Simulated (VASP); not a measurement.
# Gd2NF3 (P-3m1) in VASP: a series of runs

Runs on Gd2NF3. Level: PBE. Tasks: single point.

Everything below comes from runs of VASP 6.6.1. Logs are shortened: lines on timing, memory, paths and dates and some standing lists are left out, and cuts for length are marked.

**1. The cell of the first run**

Symmetry: P-3m1, No. 164, trigonal system. The conventional cell has a = 3.812 Å, b = 3.812 Å, c = 6.280 Å, α = 90.00°, β = 90.00°, γ = 120.00°. Within 3.0 Å of Gd (site symmetry 3m) lie 7 F at 2.29 to 2.78 Å and 3 N at 2.63 Å. Within 3.5 Å of N (site symmetry -3m) lie 6 Gd at 2.63 Å and 8 F at 3.02 to 3.14 Å. F (site symmetry 3m) has 4 Gd at 2.29 to 2.78 Å and 6 F at 2.45 to 3.08 Å and 3 N at 3.02 Å within 3.1 Å. Within 3.2 Å of F (site symmetry -3m) lie 6 F at 2.45 Å and 6 Gd at 2.78 Å and 2 N at 3.14 Å.

The cell was built from a structure type or drawn by symmetry, and may not be a known phase.

**2. Single point, PBE, collinear spin, ferromagnetic start**

Input file INCAR:

```
  ALGO = Normal
  EDIFF = 1E-6
  ENCUT = 600
  GGA = PE
  GGA_COMPAT = False
  ISIF = 2
  ISMEAR = 0
  ISPIN = 2
  LASPH = True
  LCHARG = False
  LMAXMIX = 6
  LORBIT = 11
  LREAL = False
  LWAVE = False
  MAGMOM = 7 7 0 0 0 0
  NBANDS = 44
  NELM = 200
  PREC = Accurate
  SIGMA = 0.15
```

Input file KPOINTS:

```
k-points
0
Gamma
  3 3 2
```

Input file POSCAR:

```
Gd2NF3
1.0
    3.8123996412     -0.0000000025      0.0000000000
   -1.9061998184      3.3016349399      0.0000000000
    0.0000000000      0.0000000000      6.2804210050
Gd N F
2 1 3
Direct
    0.3333333333      0.6666666667      0.2289950334
    0.6666666667      0.3333333333      0.7710049666
    0.0000000000      0.0000000000      0.0000000000
    0.3333333333      0.6666666667      0.6718688684
    0.6666666667      0.3333333333      0.3281311316
    0.0000000000      0.0000000000      0.5000000000
```

Potentials or basis: VASP PAW PBE potentials, release 64 (Gd, N, F).

Run with:

```bash
cat potpaw_PBE.64/Gd/POTCAR potpaw_PBE.64/N/POTCAR potpaw_PBE.64/F/POTCAR > POTCAR
mpirun -np 1 vasp_std > vasp.out
```

OUTCAR:

```text
EDIFF = 1E-6
   ENCUT = 600
   GGA = PE
   ISIF = 2
   ISMEAR = 0
   ISPIN = 2
   LASPH = True
   LORBIT = 11
   LREAL = False
   NELM = 200
   PREC = Accurate

 ion  position               nearest neighbor table
   1  0.333  0.667  0.229-   5 2.29   5 2.29   5 2.29   3 2.63   3 2.63   3 2.63
   2  0.667  0.333  0.771-   4 2.29   4 2.29   4 2.29   3 2.63   3 2.63   3 2.63
   3  0.000  0.000  0.000-   1 2.63   2 2.63   1 2.63   2 2.63   2 2.63   1 2.63
   4  0.333  0.667  0.672-   2 2.29   2 2.29   2 2.29
   5  0.667  0.333  0.328-   1 2.29   1 2.29   1 2.29
   6  0.000  0.000  0.500-

  LATTYP: Found a hexagonal cell.
 ALAT       =     3.8123996412
 C/A-ratio  =     1.6473669070

  Lattice vectors:

 A1 = (   3.8123996412,  -0.0000000025,   0.0000000000)
 A2 = (  -1.9061998184,   3.3016349399,   0.0000000000)
 A3 = (   0.0000000000,   0.0000000000,   6.2804210050)

Analysis of symmetry for initial positions (statically):
=====================================================================
 Subroutine PRICEL returns:
 Original cell was already a primitive cell.

 Routine SETGRP: Setting up the symmetry group for a
 hexagonal supercell.

 Subroutine GETGRP returns: Found 12 space group operations
 (whereof 12 operations were pure point group operations)
 out of a pool of 24 trial point group operations.

The static configuration has the point symmetry D_3d.

Analysis of symmetry for dynamics (positions and initial velocities):
=====================================================================
 Subroutine PRICEL returns:
 Original cell was already a primitive cell.

 Routine SETGRP: Setting up the symmetry group for a
 hexagonal supercell.

 Subroutine GETGRP returns: Found 12 space group operations
 (whereof 12 operations were pure point group operations)
 out of a pool of 24 trial point group operations.

The dynamic configuration has the point symmetry D_3d.

Analysis of structural, dynamic, and magnetic symmetry:
=====================================================================
 Subroutine PRICEL returns:
 Original cell was already a primitive cell.

 Routine SETGRP: Setting up the symmetry group for a
 hexagonal supercell.

 Subroutine GETGRP returns: Found 12 space group operations
 (whereof 12 operations were pure point group operations)
 out of a pool of 24 trial point group operations.

The overall configuration has the point symmetry D_3d.

 Subroutine INISYM returns: Found 12 space group operations
 (whereof 12 operations are pure point group operations),
 and found     1 'primitive' translations

----------------------------------------------------------------------------------------

                                     Primitive cell

  volume of cell :      79.0526

  direct lattice vectors                    reciprocal lattice vectors
     3.812399641 -0.000000003  0.000000000     0.262301987  0.151440122  0.000000000
    -1.906199818  3.301634940  0.000000000     0.000000000  0.302880245  0.000000000
     0.000000000  0.000000000  6.280421005     0.000000000  0.000000000  0.159224995

  length of vectors
     3.812399641  3.812399641  6.280421005     0.302880245  0.302880245  0.159224995

  position of ions in fractional coordinates (direct lattice)
     0.333333333  0.666666667  0.228995033
     0.666666667  0.333333333  0.771004967
     0.000000000  0.000000000  0.000000000
     0.333333333  0.666666667  0.671868868
     0.666666667  0.333333333  0.328131132
     0.000000000  0.000000000  0.500000000

  ion indices of the primitive-cell ions
   primitive index   ion index
                 1           1
                 2           2
                 3           3
                 4           4
                 5           5
                 6           6

[... 30 lines left out ...]
  0.333333  0.333333  0.000000      2.000000
  0.000000  0.000000  0.500000      1.000000
  0.333333  0.000000  0.500000      6.000000
  0.333333  0.333333  0.500000      2.000000
   k-points           NKPTS =      6   k-points in BZ     NKDIM =      6   number of bands    NBANDS=     44
   number of dos      NEDOS =    301   number of ions     NIONS =      6
   total plane-waves  NPLWV =  45000
   dimension x,y,z NGX =    30 NGY =   30 NGZ =   50
   dimension x,y,z NGXF=    60 NGYF=   60 NGZF=  100
   ions per type =               2   1   3
   NGX,Y,Z   is equivalent  to a cutoff of  13.08, 13.08, 13.24 a.u.
   NGXF,Y,Z  is equivalent  to a cutoff of  26.16, 26.16, 26.47 a.u.
 SYSTEM =  unknown system
   PREC   = accura    normal or accurate (medium, high low for compatibility)
   ISTART =      0    job   : 0-new  1-cont  2-samecut
   ICHARG =      2    charge: 1-file 2-atom 10-const
   ISPIN  =      2    spin polarized calculation?
   LNONCOLLINEAR =      F non collinear calculations
   LSORBIT =      F    spin-orbit coupling
   LASPH  =      T    aspherical Exc in radial PAW
   ENCUT  =  600.0 eV  44.10 Ry    6.64 a.u.   7.61  7.61 12.54*2*pi/ulx,y,z
   NELM   =    200;   NELMIN=  2; NELMDL= -5     # of ELM steps
   EDIFF  = 0.1E-05   stopping-criterion for ELM
   LREAL  =      F    real-space projection
   EDIFFG = 0.1E-04   stopping-criterion for IOM
   NSW    =      0    number of steps for IOM
   IBRION =     -1    ionic relax: 0-MD 1-quasi-New 2-CG
   NFREE  =      0    steps in history (QN), initial steepest desc. (CG)
   ISIF   =      2    stress and relaxation
   ISYM   =      2    0-nonsym 1-usesym 2-fastsym
   POTIM  = 0.5000    time-step for ionic-motion
   TEBEG  =    0.0;   TEEND  =   0.0 temperature during run
   PSTRESS=    0.0 pullay stress
   NELECT =      62.0000    total number of electrons
   NUPDOWN=      -1.0000    fix difference up-down
   EMIN   =  10.00;   EMAX   =-10.00  energy-range for DOS
   EFERMI =   0.00;   METHOD = LEGACY
   ISMEAR =     0;   SIGMA  =   0.15  broadening in eV -4-tet -1-fermi 0-gaus
   EFERMI_NEDOS =   21; number of points for ismear=-14 and -15
   IALGO  =     38    algorithm
   IMIX   =      4    mixing-type and parameters
     AMIX     =   0.40;   BMIX     =  1.00
     AMIX_MAG =   1.60;   BMIX_MAG =  1.00
  volume/ion in A,a.u.               =      13.18        88.91
  Fermi-wavevector in a.u.,A,eV,Ry     =   1.509732  2.852981 31.011651  2.279292
  Thomas-Fermi vector in A             =   2.620016
   LORBIT       =     11    0 simple, 1 ext, 2 COOP (PROOUT), +10 PAW based schemes
   GGA     = PE    functional components
   LHFCALC =     F    Hartree Fock is set to
   AEXX    =    0.0000 exact exchange contribution
   IVDW    =     0    specifies the selected vdW correction
   LEPSILON=     F    determine dielectric tensor
   LRPA    =     F    only Hartree local field effects (RPA)
 spin polarized calculation
 Gauss-broadening in eV      SIGMA  =   0.15
  energy-cutoff  :      600.00
  volume of cell :       79.05
 maximum number of plane-waves:      2671
 NGX is ok and might be reduce to    30
   NGX = 15   NGY = 15   NGZ = 25

 number of electron      62.0000004 magnetization      13.9999769

 Free energy of the ion-electron system (eV)
  ---------------------------------------------------
  ext. energy  EPLUGINS =         0.00000000
  ---------------------------------------------------
  free energy    TOTEN  =       -55.16432507 eV

  energy without entropy =      -55.16432507  energy(sigma->0) =      -55.16432507

 E-fermi :   3.9034     XC(G=0): -11.3225

 val. band max:        3.1346685389   @ k =   0.0000   0.0000   0.5000
 cond. band min:       4.9592523443   @ k =   0.3333   0.0000   0.5000
 fundamental gap:      1.8245838054
 Fermi energy:         3.9033575614

 spin component 1

 k-point     1 :       0.0000    0.0000    0.0000
  band No.  band energies     occupation
      1     -40.8101      1.00000
      2     -40.7711      1.00000
      3     -21.3347      1.00000
      4     -20.8982      1.00000
      5     -18.7932      1.00000
      6     -18.0419      1.00000
[... 265 lines left out ...]
     42       8.2875      0.00000
     43       9.2903      0.00000
 Fermi energy:         3.9033575614

 spin component 2

 k-point     1 :       0.0000    0.0000    0.0000
  band No.  band energies     occupation
      1     -37.7203      1.00000
      2     -37.6675      1.00000
      3     -21.1993      1.00000
      4     -20.8323      1.00000
      5     -18.7039      1.00000
      6     -16.1375      1.00000
[... 265 lines left out ...]
     42       9.1472      0.00000
     43      10.2650      0.00000
 [bands above 43 left out]

------------------------ aborting loop because EDIFF is reached ----------------------------------------

  FORCE on cell =-STRESS in cart. coord.  units (eV):
  Direction    XX          YY          ZZ          XY          YZ          ZX
  --------------------------------------------------------------------------------------
  -------------------------------------------------------------------------------------
  Total       -0.2700667     -0.2700667     -0.3018724     -0.0000000      0.0000000     -0.0000000
  in kB       -5.4735025     -5.4735025     -6.1181161     -0.0000000      0.0000000     -0.0000000
  external PRESSURE =      -5.6883737 kB  Pullay stress =       0.0000000 kB

 VOLUME and BASIS-vectors are now :
 -----------------------------------------------------------------------------
  energy-cutoff  :      600.00
  volume of cell :       79.05
      direct lattice vectors                 reciprocal lattice vectors
     3.812399641 -0.000000003  0.000000000     0.262301987  0.151440122  0.000000000
    -1.906199818  3.301634940  0.000000000     0.000000000  0.302880245  0.000000000
     0.000000000  0.000000000  6.280421005     0.000000000  0.000000000  0.159224995

 POSITION                                       TOTAL-FORCE (eV/Angst)
 -----------------------------------------------------------------------------------
      0.00000      2.20109      1.43819        -0.000000     -0.000000     -0.027838
      1.90620      1.10054      4.84224         0.000000     -0.000000      0.027838
      0.00000      0.00000      0.00000         0.000000      0.000000     -0.000000
      0.00000      2.20109      4.21962        -0.000000      0.000000      0.010094
      1.90620      1.10054      2.06080         0.000000     -0.000000     -0.010094
      0.00000      0.00000      3.14021         0.000000      0.000000     -0.000000
 -----------------------------------------------------------------------------------
    total drift:                               -0.000000      0.000000     -0.000000

  FREE ENERGIE OF THE ION-ELECTRON SYSTEM (eV)
  ---------------------------------------------------
  free  energy   TOTEN  =       -55.1643250660 eV

  energy  without entropy=      -55.1643250660  energy(sigma->0) =      -55.16432507

 total charge

# of ion       s       p       d       f       tot
--------------------------------------------------
    1        2.018   5.651   0.389   7.044  15.103
    2        2.018   5.651   0.389   7.044  15.103
    3        1.233   2.331   0.000   0.000   3.564
    4        1.739   4.406   0.000   0.000   6.145
    5        1.739   4.406   0.000   0.000   6.145
    6        1.734   4.362   0.000   0.000   6.096
--------------------------------------------------
tot         10.482  26.808   0.779  14.089  52.158

 magnetization (x)

# of ion       s       p       d       f       tot
--------------------------------------------------
    1       -0.008  -0.086   0.039   6.822   6.767
    2       -0.008  -0.086   0.039   6.822   6.767
    3       -0.003   0.010   0.000   0.000   0.007
    4        0.000   0.008   0.000   0.000   0.008
    5        0.000   0.008   0.000   0.000   0.008
    6        0.000   0.001   0.000   0.000   0.001
--------------------------------------------------
tot         -0.018  -0.146   0.079  13.643  13.558
```

Wall time 13 min (1 thread of Intel Xeon Platinum 8488C (Sapphire Rapids), shared host); peak memory 0.26 GiB.

What came out:

* Free energy: -55.1643 eV
* Pressure: -0.6 GPa
* Largest force: 0.028 eV/Å
* Band gap on the k mesh: 1.82 eV (least direct gap 1.84 eV)
* Net moment: 14.00 μB per cell
* Site moments: Gd +6.77; N +0.01; F +0.01, +0.00 (each value once) μB
* Valence electrons inside the program's atomic spheres: Gd 15.10; N 3.56; F 6.14, 6.10 (each value once)

Forces in eV/Å, atoms in the order of the input:
```
Gd   0.000  0.000 -0.028
Gd   0.000  0.000  0.028
N    0.000  0.000  0.000
F    0.000  0.000  0.010
F    0.000  0.000 -0.010
F    0.000  0.000  0.000
```

Caveat: the k points lie up to 0.63 Å⁻¹ apart; spin-orbit coupling is left out, which moves the levels of the heavy elements; an odd mesh through Γ misses points on the zone boundary, where band edges can lie; semilocal functionals describe open f shells poorly, which spoils levels, moments and volumes.

**3. Single point, PBE, collinear spin, ferromagnetic start**

This run uses another cell than the first one, of 13.21 Å³/atom.

Input file INCAR:

```
SYSTEM = Gd2NF3
  PREC = Accurate
  ENCUT = 600
  EDIFF = 1E-6
  ISMEAR = 0
  SIGMA = 0.15
  LREAL = .False.
  LASPH = .True.
  NELM = 200
  ALGO = Normal
  ISIF = 2
  LWAVE = .False.
  LCHARG = .False.
  ISPIN = 2
  MAGMOM = 7 7 0 0 0 0
  LORBIT = 11
  LMAXMIX = 6
  GGA = PE
  NBANDS = 44
  GGA_COMPAT = .False.
```

Input file KPOINTS:

```
regular mesh
0
Gamma
  3 3 2
  0 0 0
```

Input file POSCAR:

```
Gd2NF3
1.0
    3.8081031423      0.0000000000      0.0000000000
   -1.9040515712      3.2979140615      0.0000000000
    0.0000000000      0.0000000000      6.3115333561
Gd N F
2 1 3
Direct
    0.3333333333      0.6666666667      0.7277281237
    0.6666666667      0.3333333333      0.2722718763
    0.0000000000      0.0000000000      0.5000000000
    0.3333333333      0.6666666667      0.1730717000
    0.6666666667      0.3333333333      0.8269283000
    0.0000000000      0.0000000000      0.0000000000
```

Potentials or basis: VASP PAW PBE potentials, release 64 (Gd, N, F).

Run with:

```bash
cat potpaw_PBE.64/Gd/POTCAR potpaw_PBE.64/N/POTCAR potpaw_PBE.64/F/POTCAR > POTCAR
mpirun -np 1 vasp_std > vasp.out
```

It took 17 min on 1 thread of Intel Xeon Platinum 8488C (Sapphire Rapids), shared host; peak memory 0.27 GiB.

It converged, with:

```
Free energy                                           : -55.1640 eV
Pressure                                              : -0.7 GPa
Largest force                                         : 0.033 eV/Å
Band gap on the k mesh                                : 1.84 eV (least direct gap 1.86 eV)
Net moment                                            : 14.00 μB per cell
Site moments                                          : Gd +6.77; N +0.01; F +0.01, +0.00 (each value once) μB
Valence electrons inside the program's atomic spheres : Gd 15.10; N 3.57; F 6.14, 6.09 (each value once)
```

Forces in eV/Å, atoms in the order of the input:
```
Gd   0.000  0.000  0.033
Gd   0.000  0.000 -0.033
N    0.000  0.000  0.000
F    0.000  0.000  0.030
F    0.000  0.000 -0.030
F    0.000  0.000  0.000
```

Stress tensor (GPa, compression positive):
```
-0.59  0.00  0.00
 0.00 -0.59  0.00
 0.00  0.00 -0.96
```

Levels at points of the mesh, in eV from the valence-band top:
Spin up:
| k point | band 34 | band 35 | band 36 | band 37 | band 38 | band 39 | band 40 | band 41 | band 42 | band 43 |
| --- | --- | --- | --- | --- | --- | --- | --- | --- | --- | --- |
| (0.00, 0.00, 0.00) | -3.02 | -3.02 | -0.11 | -0.01 | -0.01 | 3.05 | 3.41 | 3.41 | 5.46 | 5.53 |
| (0.00, 0.00, 0.50) | -3.05 | -3.05 | -0.52 | 0.00 | 0.00 | 3.74 | 4.08 | 4.08 | 5.16 | 5.16 |
Spin down:
| k point | band 22 | band 23 | band 24 | band 25 | band 26 | band 27 |
| --- | --- | --- | --- | --- | --- | --- |
| (0.00, 0.00, 0.00) | -0.34 | -0.34 | -0.31 | 1.90 | 1.90 | 1.91 |
| (0.00, 0.00, 0.50) | -0.80 | -0.35 | -0.35 | 1.86 | 1.92 | 1.92 |

Caveat: the k points lie up to 0.64 Å⁻¹ apart; spin-orbit coupling is left out, which moves the levels of the heavy elements; an odd mesh through Γ misses points on the zone boundary, where band edges can lie; semilocal functionals describe open f shells poorly, which spoils levels, moments and volumes. The state reached can hang on the start; a lower one may exist.
